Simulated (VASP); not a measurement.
# CdSe (F-43m) in VASP: a series of runs

The runs below take CdSe through single point, relaxation of cell and atoms, with r2SCAN.

All numbers are computed with VASP 6.6.1; they aren't measurements. Logs are shortened: lines on timing, memory, paths and dates and some standing lists are left out, and cuts for length are marked.

**1. The cell of the first run**

The structure is cubic, space group F-43m (No. 216). The conventional cell has a = 6.134 Å, b = 6.134 Å, c = 6.134 Å, α = 90.00°, β = 90.00°, γ = 90.00°. Cd (site symmetry -43m) has 4 Se at 2.66 Å within 3.5 Å. Within 3.5 Å of Se (site symmetry -43m) lie 4 Cd at 2.66 Å.

**2. Single point, r2SCAN**

File POSCAR:

```
CdSe
1.0
    0.0000000000      3.0669186773      3.0669186773
    3.0669186773      0.0000000000      3.0669186773
    3.0669186773      3.0669186773      0.0000000000
Cd Se
1 1
Direct
    0.0000000000      0.0000000000      0.0000000000
    0.2500000000      0.2500000000      0.2500000000
```

File INCAR.step1:

```
  PREC = Accurate
  ENCUT = 550
  ISMEAR = 0
  SIGMA = 0.02
  LREAL = F
  LASPH = T
  NELM = 120
  NBANDS = 16
  GGA = PE
  ALGO = Normal
  EDIFF = 1E-5
  LWAVE = T
  LCHARG = F
  GGA_COMPAT = F
```

File INCAR.step2:

```
  PREC = Accurate
  ENCUT = 550
  EDIFF = 1E-6
  ISMEAR = 0
  SIGMA = 0.02
  LREAL = F
  LASPH = T
  NELM = 120
  ALGO = Normal
  ISIF = 2
  LWAVE = F
  LCHARG = F
  METAGGA = R2SCAN
  LMIXTAU = T
  NBANDS = 16
  ISTART = 1
  GGA_COMPAT = F
```

File KPOINTS:

```
regular mesh
0
Gamma
  8 8 8
```

Potentials or basis: VASP PAW PBE potentials, release 64 (Cd, Se).

Run with:

```console
$ cat potpaw_PBE.64/Cd/POTCAR potpaw_PBE.64/Se/POTCAR > POTCAR
$ cp INCAR.step1 INCAR
$ mpirun -np 1 vasp_std > vasp.out
$ cp INCAR.step2 INCAR
$ mpirun -np 1 vasp_std > vasp.out
```

OUTCAR:

```text
PREC = Accurate
   ENCUT = 550
   EDIFF = 1E-6
   ISMEAR = 0
   LREAL = F
   LASPH = T
   NELM = 120
   ISIF = 2
   METAGGA = R2SCAN
   ISTART = 1

 ion  position               nearest neighbor table
   1  0.000  0.000  0.000-   2 2.66   2 2.66   2 2.66   2 2.66
   2  0.250  0.250  0.250-   1 2.66   1 2.66   1 2.66   1 2.66

  LATTYP: Found a face centered cubic cell.
 ALAT       =     6.1338373546

  Lattice vectors:

 A1 = (   0.0000000000,   3.0669186773,   3.0669186773)
 A2 = (   3.0669186773,   0.0000000000,   3.0669186773)
 A3 = (   3.0669186773,   3.0669186773,   0.0000000000)

Analysis of symmetry for initial positions (statically):
=====================================================================
 Subroutine PRICEL returns:
 Original cell was already a primitive cell.

 Routine SETGRP: Setting up the symmetry group for a
 face centered cubic supercell.

 Subroutine GETGRP returns: Found 24 space group operations
 (whereof 24 operations were pure point group operations)
 out of a pool of 48 trial point group operations.

The static configuration has the point symmetry T_d .

Analysis of symmetry for dynamics (positions and initial velocities):
=====================================================================
 Subroutine PRICEL returns:
 Original cell was already a primitive cell.

 Routine SETGRP: Setting up the symmetry group for a
 face centered cubic supercell.

 Subroutine GETGRP returns: Found 24 space group operations
 (whereof 24 operations were pure point group operations)
 out of a pool of 48 trial point group operations.

The dynamic configuration has the point symmetry T_d .

 Subroutine INISYM returns: Found 24 space group operations
 (whereof 24 operations are pure point group operations),
 and found     1 'primitive' translations

----------------------------------------------------------------------------------------

                                     Primitive cell

  volume of cell :      57.6948

  direct lattice vectors                    reciprocal lattice vectors
     0.000000000  3.066918677  3.066918677    -0.163030081  0.163030081  0.163030081
     3.066918677  0.000000000  3.066918677     0.163030081 -0.163030081  0.163030081
     3.066918677  3.066918677  0.000000000     0.163030081  0.163030081 -0.163030081

  length of vectors
     4.337277988  4.337277988  4.337277988     0.282376383  0.282376383  0.282376383

[... 79 lines left out ...]
   NELM   =    120;   NELMIN=  2; NELMDL=  0     # of ELM steps
   EDIFF  = 0.1E-05   stopping-criterion for ELM
   LREAL  =      F    real-space projection
   EDIFFG = 0.1E-04   stopping-criterion for IOM
   NSW    =      0    number of steps for IOM
   IBRION =     -1    ionic relax: 0-MD 1-quasi-New 2-CG
   NFREE  =      0    steps in history (QN), initial steepest desc. (CG)
   ISIF   =      2    stress and relaxation
   ISYM   =      2    0-nonsym 1-usesym 2-fastsym
   POTIM  = 0.5000    time-step for ionic-motion
   TEBEG  =    0.0;   TEEND  =   0.0 temperature during run
   PSTRESS=    0.0 pullay stress
   NELECT =      18.0000    total number of electrons
   NUPDOWN=      -1.0000    fix difference up-down
   EMIN   =  10.00;   EMAX   =-10.00  energy-range for DOS
   EFERMI =   0.00;   METHOD = LEGACY
   ISMEAR =     0;   SIGMA  =   0.02  broadening in eV -4-tet -1-fermi 0-gaus
   EFERMI_NEDOS =   21; number of points for ismear=-14 and -15
   IALGO  =     38    algorithm
   IMIX   =      4    mixing-type and parameters
     AMIX     =   0.40;   BMIX     =  1.00
     AMIX_MAG =   1.60;   BMIX_MAG =  1.00
  volume/ion in A,a.u.               =      28.85       194.67
  Fermi-wavevector in a.u.,A,eV,Ry     =   1.110333  2.098226 16.773810  1.232840
  Thomas-Fermi vector in A             =   2.246884
   LORBIT       =      0    0 simple, 1 ext, 2 COOP (PROOUT), +10 PAW based schemes
   METAGGA = R2SCAN    functional components
   LHFCALC =     F    Hartree Fock is set to
   AEXX    =    0.0000 exact exchange contribution
   IVDW    =     0    specifies the selected vdW correction
   LEPSILON=     F    determine dielectric tensor
   LRPA    =     F    only Hartree local field effects (RPA)
 non-spin polarized calculation
 Gauss-broadening in eV      SIGMA  =   0.02
  energy-cutoff  :      550.00
  volume of cell :       57.69
 maximum number of plane-waves:      1719
 NGX is ok and might be reduce to    36

 number of electron      17.9999997 magnetization

 Free energy of the ion-electron system (eV)
  ---------------------------------------------------
  ext. energy  EPLUGINS =         0.00000000
  ---------------------------------------------------
  free energy    TOTEN  =       -35.91587344 eV

  energy without entropy =      -35.91587344  energy(sigma->0) =      -35.91587344

 E-fermi :   0.5536     XC(G=0):  -9.3070

 val. band max:        0.4446138471   @ k =   0.0000   0.0000   0.0000
 cond. band min:       1.4738883807   @ k =   0.0000   0.0000   0.0000
 fundamental gap:      1.0292745336
 Fermi energy:         0.5535952441

 k-point     1 :       0.0000    0.0000    0.0000
  band No.  band energies     occupation
      1     -12.4315      2.00000
      2      -7.6405      2.00000
      3      -7.6405      2.00000
      4      -7.6405      2.00000
      5      -7.2670      2.00000
      6      -7.2670      2.00000
[... 433 lines left out ...]
      3      -7.4876      2.00000
      4      -7.2847      2.00000
      5      -7.2511      2.00000
      6      -6.8982      2.00000
[... 8 lines left out ...]
     15      12.6295      0.00000
     16      13.6328      0.00000

 [... further k-points ...]

------------------------ aborting loop because EDIFF is reached ----------------------------------------

  FORCE on cell =-STRESS in cart. coord.  units (eV):
  Direction    XX          YY          ZZ          XY          YZ          ZX
  --------------------------------------------------------------------------------------
  -------------------------------------------------------------------------------------
  Total        0.0759828      0.0759828      0.0759828      0.0000000      0.0000000      0.0000000
  in kB        2.1100312      2.1100312      2.1100312      0.0000000      0.0000000      0.0000000
  external PRESSURE =       2.1100312 kB  Pullay stress =       0.0000000 kB

 VOLUME and BASIS-vectors are now :
 -----------------------------------------------------------------------------
  energy-cutoff  :      550.00
  volume of cell :       57.69
      direct lattice vectors                 reciprocal lattice vectors
     0.000000000  3.066918677  3.066918677    -0.163030081  0.163030081  0.163030081
     3.066918677  0.000000000  3.066918677     0.163030081 -0.163030081  0.163030081
     3.066918677  3.066918677  0.000000000     0.163030081  0.163030081 -0.163030081

 POSITION                                       TOTAL-FORCE (eV/Angst)
 -----------------------------------------------------------------------------------
      0.00000      0.00000      0.00000        -0.000000     -0.000000     -0.000000
      1.53346      1.53346      1.53346         0.000000      0.000000      0.000000
 -----------------------------------------------------------------------------------
    total drift:                                0.000000      0.000000      0.000000

  FREE ENERGIE OF THE ION-ELECTRON SYSTEM (eV)
  ---------------------------------------------------
  free  energy   TOTEN  =       -35.9158734399 eV

  energy  without entropy=      -35.9158734399  energy(sigma->0) =      -35.91587344
```

OUTCAR.step1:

```text
PREC = Accurate
   ENCUT = 550
   ISMEAR = 0
   LREAL = F
   LASPH = T
[... 677 lines left out ...]
 -----------------------------------------------------------------------------------
      0.00000      0.00000      0.00000         0.000000      0.000000      0.000000
      1.53346      1.53346      1.53346        -0.000000     -0.000000     -0.000000
 -----------------------------------------------------------------------------------
    total drift:                                0.000000      0.000000      0.000000

  FREE ENERGIE OF THE ION-ELECTRON SYSTEM (eV)
  ---------------------------------------------------
  free  energy   TOTEN  =        -5.4883386033 eV

  energy  without entropy=       -5.4883386033  energy(sigma->0) =       -5.48833860
```

OSZICAR.step1:

```text
N       E                     dE             d eps       ncg     rms          rms(c)
DAV:   1     0.112232175812E+03    0.11223E+03   -0.90349E+03   928   0.105E+03
DAV:   2    -0.159770702079E+01   -0.11383E+03   -0.10714E+03  1088   0.254E+02
DAV:   3    -0.584868288184E+01   -0.42510E+01   -0.42415E+01  1120   0.513E+01
DAV:   4    -0.586704900157E+01   -0.18366E-01   -0.18365E-01  1144   0.332E+00
DAV:   5    -0.586716676844E+01   -0.11777E-03   -0.11777E-03  1160   0.234E-01    0.590E+00
DAV:   6    -0.550852497002E+01    0.35864E+00   -0.54768E-01  1360   0.870E+00    0.470E+00
DAV:   7    -0.548710964694E+01    0.21415E-01   -0.14119E-01  1080   0.249E+00    0.205E+00
DAV:   8    -0.548803006752E+01   -0.92042E-03   -0.13122E-02  1080   0.138E+00    0.245E-01
DAV:   9    -0.548822071049E+01   -0.19064E-03   -0.13982E-03  1120   0.477E-01    0.463E-02
DAV:  10    -0.548828919336E+01   -0.68483E-04   -0.15623E-04  1184   0.154E-01    0.434E-02
DAV:  11    -0.548833885216E+01   -0.49659E-04   -0.81684E-05  1120   0.572E-02    0.164E-02
DAV:  12    -0.548833860335E+01    0.24881E-06   -0.19555E-06   784   0.170E-02
   1 F= -.54883386E+01 E0= -.54883386E+01  d E =-.116699E-17
```

It took 2.8 min on 1 thread of Intel Xeon 8481C, shared host; peak memory 0.22 GiB.

Results:

| Quantity | Value |
| --- | --- |
| Free energy | -35.9159 eV |
| Pressure | 0.2 GPa |
| Band gap on the k mesh | 1.03 eV |

Levels at points of the mesh, in eV from the valence-band top:
```
           k point  band 6  band 7  band 8  band 9  band 10  band 11  band 12  band 13
(0.00, 0.00, 0.00)   -7.71    0.00    0.00    0.00     1.03     6.47     6.47     6.47
(0.50, 0.00, 0.00)   -7.43   -4.28   -0.72   -0.72     2.83     6.92     6.92     7.74
(0.50, 0.50, 0.00)   -7.36   -3.97   -1.80   -1.80     3.50     4.13     9.56    10.81
```

Caveat: the PAW data sets were made with another functional, which shifts forces and pressure a little.

**3. Relaxation of cell and atoms, r2SCAN**

This run uses another cell than the first one, of 28.37 Å³/atom.

File POSCAR:

```
CdSe
1.0
    0.0000000000      3.0500000000      3.0500000000
    3.0500000000      0.0000000000      3.0500000000
    3.0500000000      3.0500000000      0.0000000000
Cd Se
1 1
Direct
    0.0000000000      0.0000000000      0.0000000000
    0.2500000000      0.2500000000      0.2500000000
```

File INCAR.step1:

```
ALGO     = Normal         # electronic algorithm
EDIFF    = 1E-5           # SCF threshold, eV
EDIFFG   = -0.005         # ionic threshold
ENCUT    = 550            # plane-wave cutoff, eV
GGA      = PE             # functional
GGA_COMPAT= False        
IBRION   = 2              # ionic algorithm
ISIF     = 3              # what is computed and relaxed
ISMEAR   = 0              # smearing method
LASPH    = True           # aspherical terms in the spheres
LCHARG   = False          # write CHGCAR
LREAL    = False          # projectors in reciprocal space
LWAVE    = True           # write WAVECAR
NELM     = 120            # most SCF steps
NELMIN   = 4            
NSW      = 100            # ionic steps
PREC     = Accurate       # precision mode
SIGMA    = 0.02           # smearing width, eV
```

File INCAR.step2:

```
ALGO     = Normal         # electronic algorithm
EDIFF    = 1E-7           # SCF threshold, eV
EDIFFG   = -0.002         # ionic threshold
ENCUT    = 550            # plane-wave cutoff, eV
GGA_COMPAT= False        
IBRION   = 2              # ionic algorithm
ISIF     = 3              # what is computed and relaxed
ISMEAR   = 0              # smearing method
ISTART   = 1            
LASPH    = True           # aspherical terms in the spheres
LCHARG   = False          # write CHGCAR
LMIXTAU  = True         
LREAL    = False          # projectors in reciprocal space
LWAVE    = False          # write WAVECAR
METAGGA  = R2SCAN         # meta-GGA
NELM     = 120            # most SCF steps
NELMIN   = 4            
NSW      = 100            # ionic steps
PREC     = Accurate       # precision mode
SIGMA    = 0.02           # smearing width, eV
```

File KPOINTS:

```
k-points
0
Gamma
  8 8 8
```

Potentials or basis: VASP PAW PBE potentials, release 64 (Cd, Se).

Run with:

```console
$ cat potpaw_PBE.64/Cd/POTCAR potpaw_PBE.64/Se/POTCAR > POTCAR
$ cp INCAR.step1 INCAR
$ mpirun -np 1 vasp_std > vasp.out
$ cp INCAR.step2 INCAR
$ mpirun -np 1 vasp_std > vasp.out
```

Run time: 4.6 min. Hardware: 1 thread of Intel Xeon 8481C, shared host; peak memory 0.25 GiB.

Results (log left out):

* Free energy: -35.9159 eV
* Relaxed volume: 28.97 Å³/atom
* Relaxed cell: a = 4.343 Å, b = 4.343 Å, c = 4.343 Å, α = 60.00°, β = 60.00°, γ = 60.00°
* Space group after relaxing (to 0.1 Å): F-43m (No. 216)
* Energy gained by relaxing: 2.0 meV/atom
* Ionic steps: 3
* Pressure after relaxing: 0.0 GPa
* Band gap on the k mesh: 1.02 eV

Step by step:
```tsv
step	energy change (eV)	largest force (eV/Å)	pressure (GPa)	volume (Å³)
1	0.0000	0.0000	1.12	56.75
2	-0.0035	0.0000	-0.39	58.39
3	-0.0041	0.0000	0.00	57.93
```

Final structure:
```xyz
2
Lattice="0.0000 3.0711 3.0711 3.0711 0.0000 3.0711 3.0711 3.0711 0.0000" Properties=species:S:1:pos:R:3 pbc="T T T"
Cd    0.0000    0.0000    0.0000
Se    1.5356    1.5356    1.5356
```

Levels at points of the mesh, in eV from the valence-band top:
```
           k point  band 7  band 8  band 9  band 10  band 11  band 12
(0.00, 0.00, 0.00)    0.00    0.00    0.00     1.02     6.47     6.47
(0.50, 0.00, 0.00)   -4.25   -0.72   -0.72     2.82     6.92     6.92
(0.50, 0.50, 0.00)   -3.95   -1.78   -1.78     3.51     4.13     9.54
```

Caveat: the PAW data sets were made with another functional, which shifts forces and pressure a little.

**4. Single point, r2SCAN**

File POSCAR:

```
CdSe
1.0
    0.0000000000      3.0669186769      3.0669186769
    3.0669186769      0.0000000000      3.0669186769
    3.0669186769      3.0669186769      0.0000000000
Cd Se
1 1
Direct
    0.0000000000      0.0000000000      0.0000000000
    0.2500000000      0.2500000000      0.2500000000
```

File INCAR.step1:

```
SYSTEM = CdSe
  ALGO = Normal
  EDIFF = 1E-5
  ENCUT = 550
  GGA = PE
  GGA_COMPAT = .FALSE.
  ISMEAR = 0
  LASPH = .TRUE.
  LCHARG = .FALSE.
  LREAL = .FALSE.
  LWAVE = .TRUE.
  NBANDS = 16
  NELM = 120
  PREC = Accurate
  SIGMA = 0.02
```

File INCAR.step2:

```
SYSTEM = CdSe
  ALGO = Normal
  EDIFF = 1E-6
  ENCUT = 550
  GGA_COMPAT = .FALSE.
  ISIF = 2
  ISMEAR = 0
  ISTART = 1
  LASPH = .TRUE.
  LCHARG = .TRUE.
  LELF = .TRUE.
  LMIXTAU = .TRUE.
  LREAL = .FALSE.
  LVHAR = .TRUE.
  LWAVE = .FALSE.
  METAGGA = R2SCAN
  NBANDS = 16
  NELM = 120
  PREC = Accurate
  SIGMA = 0.02
```

File KPOINTS:

```
k-points
0
G
  8 8 8
  0 0 0
```

Run with:

```console
$ cat potpaw_PBE.64/Cd/POTCAR potpaw_PBE.64/Se/POTCAR > POTCAR
$ cp INCAR.step1 INCAR
$ mpirun -np 1 vasp_std > vasp.out
$ cp INCAR.step2 INCAR
$ mpirun -np 1 vasp_std > vasp.out
```

Wall time 1.7 min (1 thread of Intel Xeon 8481C, shared host); peak memory 0.23 GiB.

Results (log left out):

* Free energy: -35.9159 eV
* Pressure: 0.2 GPa
* Band gap on the k mesh: 1.03 eV

Levels at points of the mesh, in eV from the valence-band top:
```csv
k point,band 6,band 7,band 8,band 9,band 10,band 11,band 12,band 13
"(0.00, 0.00, 0.00)",-7.71,0.00,0.00,0.00,1.03,6.47,6.47,6.47
"(0.50, 0.00, 0.00)",-7.43,-4.28,-0.72,-0.72,2.83,6.92,6.92,7.74
"(0.50, 0.50, 0.00)",-7.36,-3.97,-1.80,-1.80,3.50,4.13,9.56,10.81
```

Caveat: the PAW data sets were made with another functional, which shifts forces and pressure a little.

**5. Single point, r2SCAN**

This run uses another cell than the first one, of 28.37 Å³/atom.

File POSCAR:

```
CdSe
1.0
    0.0000000000      3.0500000000      3.0500000000
    3.0500000000      0.0000000000      3.0500000000
    3.0500000000      3.0500000000      0.0000000000
Cd Se
1 1
Direct
    0.0000000000      0.0000000000      0.0000000000
    0.2500000000      0.2500000000      0.2500000000
```

File INCAR.step1:

```
SYSTEM = CdSe
PREC     = Accurate       ! precision mode
ENCUT    = 550            ! plane-wave cutoff, eV
ISMEAR   = 0              ! smearing method
SIGMA    = 0.1            ! smearing width, eV
LREAL    = .FALSE.        ! projectors in reciprocal space
LASPH    = .TRUE.         ! aspherical terms in the spheres
NELM     = 120            ! most SCF steps
NBANDS   = 16             ! bands
GGA      = PE             ! functional
ALGO     = Normal         ! electronic algorithm
EDIFF    = 1E-5           ! SCF threshold, eV
LWAVE    = .TRUE.         ! write WAVECAR
LCHARG   = .FALSE.        ! write CHGCAR
GGA_COMPAT= .FALSE.
```

File INCAR.step2:

```
SYSTEM = CdSe
PREC     = Accurate       ! precision mode
ENCUT    = 550            ! plane-wave cutoff, eV
EDIFF    = 1E-6           ! SCF threshold, eV
ISMEAR   = 0              ! smearing method
SIGMA    = 0.1            ! smearing width, eV
LREAL    = .FALSE.        ! projectors in reciprocal space
LASPH    = .TRUE.         ! aspherical terms in the spheres
NELM     = 120            ! most SCF steps
ALGO     = Normal         ! electronic algorithm
ISIF     = 2              ! what is computed and relaxed
LWAVE    = .FALSE.        ! write WAVECAR
LCHARG   = .TRUE.         ! write CHGCAR
METAGGA  = R2SCAN         ! meta-GGA
LMIXTAU  = .TRUE.       
LELF     = .TRUE.         ! ELF
LVHAR    = .TRUE.       
NBANDS   = 16             ! bands
ISTART   = 1            
GGA_COMPAT= .FALSE.
```

File KPOINTS:

```
regular mesh
0
G
  6 6 6
  0 0 0
```

Run with:

```console
$ cat potpaw_PBE.64/Cd/POTCAR potpaw_PBE.64/Se/POTCAR > POTCAR
$ cp INCAR.step1 INCAR
$ mpirun -np 1 vasp_std > vasp.out
$ cp INCAR.step2 INCAR
$ mpirun -np 1 vasp_std > vasp.out
```

It took 49 s on 1 thread of Intel Xeon 8481C, shared host; peak memory 0.22 GiB.

It converged, with:

```yaml
Free_energy: -35.9089 eV
Pressure: 1.1 GPa
Band_gap_on_the_k_mesh: 1.07 eV
```

Levels at points of the mesh, in eV from the valence-band top:
```
           k point  band 5  band 6  band 7  band 8  band 9  band 10  band 11  band 12  band 13  band 14
(0.00, 0.00, 0.00)   -7.75   -7.75    0.00    0.00    0.00     1.07     6.47     6.47     6.47    10.29
(0.50, 0.00, 0.00)   -7.72   -7.45   -4.38   -0.75   -0.75     2.85     6.92     6.92     7.79    10.56
(0.50, 0.50, 0.00)   -7.69   -7.38   -4.05   -1.86   -1.86     3.47     4.15     9.65    10.91    10.91
```

Caveat: the PAW data sets were made with another functional, which shifts forces and pressure a little.

**6. Overview**

| task | cell | k mesh | smearing | gap on the mesh (eV) | pressure (GPa) |
| --- | --- | --- | --- | --- | --- |
| single point | a = 4.337 Å, angles 60.0°, 2 atoms | 8 × 8 × 8 | gaussian 0.02 eV | 1.03 | 0.2 |
| relaxation of cell and atoms | relaxed from a = 4.313 Å, angles 60.0°, 2 atoms | 8 × 8 × 8 | gaussian 0.02 eV | 1.02 | 0.0 |
| single point | a = 4.313 Å, angles 60.0°, 2 atoms | 6 × 6 × 6 | gaussian 0.1 eV | 1.07 | 1.1 |

Alike in all rows: level r2SCAN; potentials or basis VASP PAW PBE potentials, release 64 (Cd, Se); no spin polarisation; cutoff (eV) 550.

Caveats: the PAW data sets were made with another functional, which shifts forces and pressure a little.

Absolute energies hang on the potentials; compare differences alone.
